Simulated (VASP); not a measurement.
**MgO: single point with r2SCAN**

MgO:

```xyz
2
Lattice="0.0000 2.1021 2.1021 2.1021 0.0000 2.1021 2.1021 2.1021 0.0000" Properties=species:S:1:pos:R:3 pbc="T T T"
Mg    0.0000    0.0500    0.0000
O     2.1021    2.1021    2.1021
```

This cell differs from its parent crystal: all Mg atoms moved +0.050 Å, as atom 1 along Cartesian [0 1 0].

* Program: VASP 6.6.1
* Task: single point
* Functional: r2SCAN
* Potentials or basis: VASP PAW PBE potentials, release 64 (Mg_sv, O)
* Cutoff: 920 eV
* k mesh: 10 × 10 × 10
* Occupations: gaussian, width 0.05 eV
* Spin: no spin polarisation
* Dipole correction: no
* Further INCAR settings: ALGO = Normal; EDIFF = 1e-06; NBANDS = 15

- Pressure: 0.8 GPa
- Largest force: 0.314 eV/Å
- Band gap on the k mesh: 5.70 eV

Forces on the atoms (eV/Å):
```
Mg   0.000 -0.314  0.000
O    0.000  0.314  0.000
```

Stress tensor (GPa, compression positive):
```
0.45 0.00 0.00
0.00 1.47 0.00
0.00 0.00 0.45
```

Levels at points of the mesh, in eV from the valence-band top:
```tsv
k point	band 4	band 5	band 6	band 7	band 8	band 9	band 10	band 11	band 12	band 13
(0.00, 0.00, 0.00)	-40.03	-18.21	0.00	0.00	0.00	5.70	16.90	16.91	16.91	21.01
(0.50, 0.00, 0.00)	-40.04	-16.92	-4.62	-0.68	-0.68	8.87	13.90	17.57	17.58	22.59
(0.50, 0.50, 0.00)	-40.06	-16.71	-4.09	-1.37	-1.37	10.06	11.20	14.38	20.55	20.57
(0.50, 0.00, 0.50)	-40.06	-16.71	-4.09	-1.37	-1.37	10.05	11.20	14.38	20.55	20.55
```

Run time: 3.5 min on 1 thread of AMD EPYC 7R13 Processor (Zen 3), with other jobs on the host, peak memory 0.18 GiB.

Caveat: the cell differs from its parent crystal (all Mg atoms moved +0.050 Å, as atom 1 along Cartesian [0 1 0]); the PAW data sets were made with another functional, which shifts forces and pressure a little.
